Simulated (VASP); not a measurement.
PtSeO, 3 atoms in the cell. The cell holds a slab with vacuum, 3 atoms: a = 3.438 Å, b = 3.438 Å, c = 29.296 Å, α = 90.00°, β = 90.00°, γ = 120.00°. 

| Quantity | Value |
| --- | --- |
| Program | VASP 6.6.1 |
| Task | single point |
| Functional | PBE0 |
| Potentials or basis | VASP PAW PBE potentials, release 64 (Pt, O, Se) |
| Cutoff | 520 eV |
| k mesh | 6 × 6 × 1 |
| Occupations | gaussian, width 0.01 eV |
| Spin | no spin polarisation |
| Dipole correction | yes |
| Grid for exact exchange (PRECFOCK) | Normal |
| Further INCAR settings | ALGO = Normal; EDIFF = 1e-06; NBANDS = 18 |
| Share of exact exchange | 0.25 |

Potentials or basis: VASP PAW PBE potentials, release 64 (Pt, O, Se).

Run with:

```console
$ cat potpaw_PBE.64/Pt/POTCAR potpaw_PBE.64/O/POTCAR potpaw_PBE.64/Se/POTCAR > POTCAR
$ cp INCAR.step1 INCAR
$ mpirun -np 1 vasp_std > vasp.out
$ cp INCAR.step2 INCAR
$ mpirun -np 1 vasp_std > vasp.out
```

Hardware: 1 thread of Intel(R) Xeon(R) Platinum 8375C CPU @ 2.90GHz (Ice Lake), on a shared host.

Problem. Estimate the wall time of this run.

Solution. It took 19 min on 1 thread of Intel(R) Xeon(R) Platinum 8375C CPU @ 2.90GHz (Ice Lake) (shared host), peak memory 0.52 GiB. Counts: k points 7.
